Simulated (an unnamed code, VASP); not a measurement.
# WSe2 in VASP and in the unnamed code

The input POSCAR:

```
WSe2
1.0
    3.2996674501      0.0000000000      0.0000000000
   -1.6498337251      2.8575958358      0.0000000000
    0.0000000000      0.0000000000     13.1487008971
W Se
2 4
Direct
    0.3333333333      0.6666666667      0.2500000000
    0.6666666667      0.3333333333      0.7500000000
    0.6666666667      0.3333333333      0.3766602602
    0.6666666667      0.3333333333      0.1233397398
    0.3333333333      0.6666666667      0.8766602602
    0.3333333333      0.6666666667      0.6233397398
```

INCAR.step1

```
PREC = Accurate
ENCUT = 520
ISMEAR = 0
SIGMA = 0.01
LREAL = False
LASPH = True
NELM = 100
NBANDS = 35
GGA = PE
ALGO = Normal
EDIFF = 1E-4
LWAVE = True
LCHARG = False
```

File INCAR.step2:

```
PREC = Accurate
ENCUT = 520
EDIFF = 1E-6
ISMEAR = 0
SIGMA = 0.01
LREAL = False
LASPH = True
NELM = 100
ALGO = Normal
ISIF = 2
LWAVE = False
LCHARG = True
METAGGA = R2SCAN
LMIXTAU = True
LELF = True
LVHAR = True
NBANDS = 35
ISTART = 1
```

Contents of KPOINTS:

```
regular mesh
0
Gamma
  12 12 2
```

Input for the unnamed code:

```yaml
crystal:
  lattice:
    - [3.2996674501, 0.0, 0.0]
    - [-1.6498337251, 2.8575958358, 0.0]
    - [0.0, 0.0, 13.1487008971]
  atoms:
    - { symbol: W, position: [0.3333333333, 0.6666666667, 0.25] }
    - { symbol: W, position: [0.6666666667, 0.3333333333, 0.75] }
    - { symbol: Se, position: [0.6666666667, 0.3333333333, 0.3766602602] }
    - { symbol: Se, position: [0.6666666667, 0.3333333333, 0.1233397398] }
    - { symbol: Se, position: [0.3333333333, 0.6666666667, 0.8766602602] }
    - { symbol: Se, position: [0.3333333333, 0.6666666667, 0.6233397398] }
kpoints:
  mp_grid: { grid: [12, 12, 2] }
  band_path:
    path:
      - [0.0, 0.0, 0.0]
      - [0.5, 0.0, 0.0]
      - [0.3333333333, 0.3333333333, 0.0]
      - [0.0, 0.0, 0.5]
      - [0.5, 0.0, 0.5]
      - [0.3333333333, 0.3333333333, 0.5]
      - [0.179687, 0.179688, 0.0]
    npoints: 1
hamiltonian:
  xc: r2scan
scf:
  occupations: { method: fixed }
  n_extra_bands: 5
output:
  forces: true
  stress: true
  eigenvalues: true
```

Alike in both runs: task single point; functional r2SCAN; k mesh 12 × 12 × 2; no spin polarisation.

|  | VASP | unnamed code |
| --- | --- | --- |
| version | VASP 6.6.1 | unnamed code |
| potentials or method | VASP PAW PBE potentials, release 64 (W_sv, Se) | plane waves, PAW |
| plane-wave cutoff (eV) | 520 | 500 |
| occupations | gaussian, width 0.01 eV | fixed |
| valence electrons in the cell | 52 | 92 |

VASP gave:

| Item | Value |
| --- | --- |
| gap on the k mesh at the Fermi level (eV) | 1.16 |
| pressure (GPa) | 1.7 |
| traceless stress, the component that is largest in VASP (GPa) | -0.06 |
| rms of the force components (eV/Å) | 0.004 |

Which values does the unnamed code return?

gap on the k mesh at the Fermi level (eV): 1.16; pressure (GPa): 1.3; traceless stress, the component that is largest in VASP (GPa): -0.10; rms of the force components (eV/Å): 0.018.

VASP's potentials were made for PBE, not for r2SCAN. Atom by atom the forces differ by 0.021 eV/Å (rms over components). VASP's potentials hold 52 valence electrons a cell and the unnamed code's 92, so a difference there can come from the potentials and not from the codes.

Spin-orbit coupling is off throughout.

Cost of the runs:

- unnamed code: 8.2 s of wall time on 4 threads of an Arm Neoverse V2, started by `dft run input.yaml --threads 4 --pin off --max-ram 7372MiB --backend cpu --events-out ev --progress --plain --runs-dir out`.

Each time is that of a single run on a host shared with other jobs, which can slow it. A run may also have computed things that aren't shown. The unnamed code was a development build.
